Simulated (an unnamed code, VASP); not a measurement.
**Sn2Sb3Te in VASP and in the unnamed code**

```xyz
6
Lattice="4.4922 0.0000 0.0000 0.0000 4.4922 0.0000 0.0000 0.0000 8.8023" Properties=species:S:1:pos:R:3 pbc="T T T"
Sn    2.2461    0.0000    5.1690
Sn    0.0000    2.2461    5.1690
Sb    2.2461    2.2461    2.4972
Sb    0.0000    0.0000    2.3322
Sb    0.0000    0.0000    8.1609
Te    2.2461    2.2461    8.1047
```

Alike in both runs: functional PBE; k mesh 4 × 4 × 2; occupations gaussian, width 0.2 eV; no spin polarisation.

The unnamed code relaxed the structure, and its values are those at the end. VASP's run is a single point on that final structure, the one shown.

```csv
,VASP,unnamed code
version,VASP 6.6.1,unnamed code
potentials or method,"VASP PAW PBE potentials, release 64 (Sn_d, Sb, Te)","scalar-relativistic, plane waves, PAW"
plane-wave cutoff (eV),520,420
valence electrons in the cell,49,89
```

|  | VASP | unnamed code | unnamed code less VASP |
| --- | --- | --- | --- |
| gap on the k mesh at the Fermi level (eV) | none | none | - |
| pressure (GPa) | -0.1 | -0.1 | +0.05 |
| rms of the force components (eV/Å) | 0.009 | 0.005 | -0.0033 |

A gap of «none» marks a metal or a gap that the smearing closes. VASP's potentials hold 49 valence electrons a cell and the unnamed code's 89, so a difference there can come from the potentials and not from the codes.

Neither program's run includes spin-orbit coupling.

Run times:

- unnamed code: 152 s of wall time on 1 thread of an Intel Xeon Platinum 8259CL (Skylake/Cascade Lake), started by `dft run input.yaml --threads 1 --pin off --max-ram 2560MiB --backend cpu --events-out ev --progress --plain --runs-dir out`.

Each run was timed once on a host shared with other jobs, which can slow it. The unnamed code's time covers its whole relaxation, of 13 steps. The unnamed code was a development build. These times show the scale of the cost.
